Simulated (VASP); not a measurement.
# WS2 in VASP: notebook, part 2 of 2

VASP 6.6.1. Earlier steps stand in the parts before.

## (3) Single point, PBE+D3(BJ)

File INCAR:

```
ALGO = Normal
EDIFF = 1E-7
ENCUT = 520
GGA = PE
ISIF = 2
ISMEAR = 0
IVDW = 12
LASPH = T
LCHARG = T
LELF = T
LREAL = F
LVHAR = T
LWAVE = F
NBANDS = 35
NELM = 80
PREC = Accurate
SIGMA = 0.02
```

File KPOINTS:

```
k-points
0
Gamma
  12 12 4
```

File POSCAR:

```
WS2
1.0
    3.0910675522      0.0000000000      0.0000000000
   -1.5455337761      2.6769430250      0.0000000000
    0.0000000000      0.0000000000     12.2189061150
W S
2 4
Direct
    0.3333333333      0.6666666667      0.7499877950
    0.6666666667      0.3333333333      0.2500122050
    0.3333333333      0.6666666667      0.1192385043
    0.6666666667      0.3333333333      0.6192142866
    0.3333333333      0.6666666667      0.3807857134
    0.6666666667      0.3333333333      0.8807614957
```

Potentials or basis: VASP PAW PBE potentials, release 64 (W_sv, S).

On the command line:

```sh
> cat potpaw_PBE.64/W_sv/POTCAR potpaw_PBE.64/S/POTCAR > POTCAR
> mpirun -np 1 vasp_std > vasp.out
```

OUTCAR:

```text
EDIFF = 1E-7
   ENCUT = 520
   GGA = PE
   ISIF = 2
   ISMEAR = 0
   IVDW = 12
   LASPH = T
   LREAL = F
   NELM = 80
   PREC = Accurate
 IVDW          = 12

 ion  position               nearest neighbor table
   1  0.333  0.667  0.750-   4 2.40   4 2.40   4 2.40   6 2.40   6 2.40   6 2.40
   2  0.667  0.333  0.250-   5 2.40   5 2.40   5 2.40   3 2.40   3 2.40   3 2.40
   3  0.333  0.667  0.119-   2 2.40   2 2.40   2 2.40
   4  0.667  0.333  0.619-   1 2.40   1 2.40   1 2.40
   5  0.333  0.667  0.381-   2 2.40   2 2.40   2 2.40
   6  0.667  0.333  0.881-   1 2.40   1 2.40   1 2.40

  LATTYP: Found a hexagonal cell.
 ALAT       =     3.0910675522
 C/A-ratio  =     3.9529728512

  Lattice vectors:

 A1 = (   3.0910675522,   0.0000000000,   0.0000000000)
 A2 = (  -1.5455337761,   2.6769430250,   0.0000000000)
 A3 = (   0.0000000000,   0.0000000000,  12.2189061150)

Analysis of symmetry for initial positions (statically):
=====================================================================
 Subroutine PRICEL returns:
[... 183 lines left out ...]
 cond. band min:       8.9200814692   @ k =   0.1667   0.1667   0.0000
 fundamental gap:      0.9446638273
 Fermi energy:         8.1597668099

 k-point     1 :       0.0000    0.0000    0.0000
  band No.  band energies     occupation
      1     -66.4196      2.00000
      2     -66.4196      2.00000
      3     -30.7279      2.00000
      4     -30.7278      2.00000
      5     -30.4709      2.00000
      6     -30.4709      2.00000
[... 901 lines left out ...]
     34      11.3772      0.00000
     35      14.9163      0.00000

 [... further k-points ...]

------------------------ aborting loop because EDIFF is reached ----------------------------------------

 Edisp (eV)   -2.70396

 E8    (eV) :    -1.1365

  FORCE on cell =-STRESS in cart. coord.  units (eV):
  Direction    XX          YY          ZZ          XY          YZ          ZX
  --------------------------------------------------------------------------------------
  -------------------------------------------------------------------------------------
  Total       4.10049     4.10049    -0.01514     0.00000     0.00000     0.00000
  in kB      64.97799    64.97799    -0.23989     0.00000     0.00000     0.00000
  external pressure =       43.24 kB  Pullay stress =        0.00 kB

 VOLUME and BASIS-vectors are now :
 -----------------------------------------------------------------------------
  energy-cutoff  :      520.00
  volume of cell :      101.11
      direct lattice vectors                 reciprocal lattice vectors
     3.091067552  0.000000000  0.000000000     0.323512826  0.186780217  0.000000000
    -1.545533776  2.676943025  0.000000000     0.000000000  0.373560435  0.000000000
     0.000000000  0.000000000 12.218906115     0.000000000  0.000000000  0.081840387

 POSITION                                       TOTAL-FORCE (eV/Angst)
 -----------------------------------------------------------------------------------
     -0.00000      1.78463      9.16403         0.000000      0.000000      0.000112
      1.54553      0.89231      3.05488        -0.000000     -0.000000     -0.000112
     -0.00000      1.78463      1.45696         0.000000      0.000000     -0.003357
      1.54553      0.89231      7.56612        -0.000000      0.000000     -0.003108
     -0.00000      1.78463      4.65278         0.000000     -0.000000      0.003108
      1.54553      0.89231     10.76194         0.000000      0.000000      0.003357
 -----------------------------------------------------------------------------------
    total drift:                                0.000000     -0.000000      0.000000

  FREE ENERGIE OF THE ION-ELECTRON SYSTEM (eV)
  ---------------------------------------------------
  free  energy   TOTEN  =       -49.7169050246 eV

  energy  without entropy=      -49.7169050246  energy(sigma->0) =      -49.71690502
```

OSZICAR:

```text
N       E                     dE             d eps       ncg     rms          rms(c)
DAV:   1     0.517066285745E+03    0.51707E+03   -0.28496E+04  5246   0.150E+03
DAV:   2    -0.152162040611E+02   -0.53228E+03   -0.51325E+03  5503   0.416E+02
DAV:   3    -0.487061144041E+02   -0.33490E+02   -0.32897E+02  5965   0.985E+01
DAV:   4    -0.495220164052E+02   -0.81590E+00   -0.81153E+00  5832   0.160E+01
DAV:   5    -0.495376480206E+02   -0.15632E-01   -0.15621E-01  5835   0.235E+00    0.403E+01
DAV:   6    -0.473839364379E+02    0.21537E+01   -0.72164E+00  5520   0.184E+01    0.174E+01
DAV:   7    -0.471791382978E+02    0.20480E+00   -0.29170E+00  5216   0.855E+00    0.677E+00
DAV:   8    -0.470132968799E+02    0.16584E+00   -0.47556E-01  5406   0.473E+00    0.243E+00
DAV:   9    -0.470169359756E+02   -0.36391E-02   -0.62133E-02  5762   0.126E+00    0.137E+00
DAV:  10    -0.470135859742E+02    0.33500E-02   -0.32597E-02  5657   0.118E+00    0.453E-01
DAV:  11    -0.470129548498E+02    0.63112E-03   -0.49507E-03  5333   0.445E-01    0.176E-01
DAV:  12    -0.470129383576E+02    0.16492E-04   -0.20443E-04  5485   0.786E-02    0.959E-02
DAV:  13    -0.470129482211E+02   -0.98635E-05   -0.49548E-05  5363   0.432E-02    0.503E-02
DAV:  14    -0.470129507094E+02   -0.24882E-05   -0.21488E-05  6017   0.263E-02    0.477E-02
DAV:  15    -0.470129488864E+02    0.18229E-05   -0.45649E-06  5691   0.151E-02    0.274E-02
DAV:  16    -0.470129488019E+02    0.84548E-07   -0.14964E-06  5061   0.521E-03    0.129E-02
DAV:  17    -0.470129488677E+02   -0.65818E-07   -0.20024E-07  3607   0.201E-03
   1 F= -.49716905E+02 E0= -.49716905E+02  d E =-.247574E-41
```

stdout:

```text
POSCAR found type information on POSCAR W S
 POSCAR found :  2 types and       6 ions
 scaLAPACK will be used
 LDA part: xc-table for (Slater+PW92), standard interpolation
 POSCAR, INCAR and KPOINTS ok, starting setup
 FFT: planning ... GRIDC
 FFT: planning ... GRID_SOFT
 FFT: planning ... GRID
 WAVECAR not read
 entering main loop
```

It took 2.8 min on 1 thread of AMD EPYC 9R45 (Zen 5), shared host; peak memory 0.32 GiB.

What came out:

```yaml
Free_energy: -49.7169 eV
Pressure: 4.3 GPa
Largest_force: 0.003 eV/Å
Band_gap_on_the_k_mesh: 0.94 eV, indirect (least direct gap 2.13 eV)
Dispersion_energy_per_atom: -0.451 eV
```

Forces on the atoms (eV/Å):
```
W    0.000  0.000  0.000
W    0.000  0.000  0.000
S    0.000  0.000 -0.003
S    0.000  0.000 -0.003
S    0.000  0.000  0.003
S    0.000  0.000  0.003
```

Levels at points of the mesh, in eV from the valence-band top:
| k point | band 22 | band 23 | band 24 | band 25 | band 26 | band 27 | band 28 | band 29 | band 30 | band 31 |
| --- | --- | --- | --- | --- | --- | --- | --- | --- | --- | --- |
| (0.00, 0.00, 0.00) | -1.83 | -1.83 | -1.46 | -1.43 | 0.00 | 2.55 | 2.55 | 2.61 | 2.61 | 2.62 |
| (0.50, 0.00, 0.00) | -2.82 | -1.68 | -1.65 | -1.48 | -1.42 | 2.77 | 2.78 | 2.83 | 3.25 | 3.27 |
| (0.00, 0.00, 0.50) | -1.87 | -1.87 | -1.87 | -0.35 | -0.35 | 2.58 | 2.58 | 2.58 | 2.58 | 2.70 |
| (0.50, 0.00, 0.50) | -2.98 | -1.55 | -1.55 | -1.55 | -1.55 | 2.80 | 2.80 | 3.05 | 3.05 | 3.60 |

Caveat: spin-orbit coupling is left out, which moves the levels of the heavy elements.

## (4) Relaxation of shape and atoms at fixed volume, PBE+D3(BJ) (volume scaled by 0.94)

File INCAR:

```
SYSTEM = WS2
ALGO = Normal
EDIFF = 1E-6
EDIFFG = -0.01
ENCUT = 600
GGA = PE
IBRION = 2
ISIF = 4
ISMEAR = 0
IVDW = 12
LASPH = .True.
LCHARG = .False.
LREAL = .False.
LWAVE = .False.
NELM = 60
NSW = 50
PREC = Accurate
SIGMA = 0.02
```

File KPOINTS:

```
k-points
0
Gamma
  12 12 4
  0 0 0
```

File POSCAR:

```
WS2
1.0
    3.1066316457      0.0000000000      0.0000000000
   -1.5533158229      2.6904219254      0.0000000000
    0.0000000000      0.0000000000     11.7709087808
W S
2 4
Direct
    0.3333333333      0.6666666667      0.7501347135
    0.6666666667      0.3333333333      0.2498652865
    0.3333333333      0.6666666667      0.1173610163
    0.6666666667      0.3333333333      0.6176269025
    0.3333333333      0.6666666667      0.3823730975
    0.6666666667      0.3333333333      0.8826389837
```

On the command line:

```sh
> cat potpaw_PBE.64/W_sv/POTCAR potpaw_PBE.64/S/POTCAR > POTCAR
> mpirun -np 1 vasp_std > vasp.out
```

Run time: 6.6 min. Hardware: 1 thread of Intel Xeon 6975P-C (Granite Rapids), shared host; peak memory 0.39 GiB.

Results (log left out):

| Item | Value |
| --- | --- |
| Free energy | -49.7270 eV |
| Energy gained by relaxing | 5.8 meV/atom |
| Ionic steps | 5 |
| Pressure after relaxing | 4.3 GPa |
| Largest force after relaxing | 0.007 eV/Å |
| Band gap on the k mesh | 0.66 eV, indirect (least direct gap 1.92 eV) |
| Dispersion energy per atom | -0.465 eV |

Forces in eV/Å, atoms in the order of the input:
```
W    0.000  0.000 -0.002
W    0.000  0.000  0.002
S    0.000  0.000 -0.003
S    0.000  0.000 -0.007
S    0.000  0.000  0.007
S    0.000  0.000  0.003
```

Step by step:
```csv
step,energy change (eV),largest force (eV/Å),pressure (GPa),volume (Å³)
1,0.0000,0.5768,7.85,98.38
2,-0.0246,0.0935,4.52,98.38
3,-0.0260,0.0335,5.12,98.38
4,-0.0341,0.0159,4.52,98.38
5,-0.0349,0.0075,4.26,98.38
```

Final structure:
```
W S
1.0
     3.12066    0.00000    0.00000
    -1.56033    2.70257    0.00000
     0.00000    0.00000   11.66533
W S
2 4
Direct
  0.33333 0.66667 0.75011
  0.66667 0.33333 0.24989
  0.33333 0.66667 0.11465
  0.66667 0.33333 0.61487
  0.33333 0.66667 0.38513
  0.66667 0.33333 0.88535
```

Levels at points of the mesh, in eV from the valence-band top:
```tsv
k point	band 24	band 25	band 26	band 27	band 28	band 29
(0.00, 0.00, 0.00)	-1.57	-1.20	0.00	2.11	2.11	2.19
(0.50, 0.00, 0.00)	-2.04	-1.79	-1.70	2.29	2.36	2.42
(0.00, 0.00, 0.50)	-2.34	-0.29	-0.29	2.14	2.14	2.14
(0.50, 0.00, 0.50)	-2.01	-1.83	-1.83	2.32	2.32	2.72
```

Caveat: the cell differs from its parent crystal (volume scaled by 0.94); spin-orbit coupling is left out, which moves the levels of the heavy elements. A k mesh can miss the band edges.
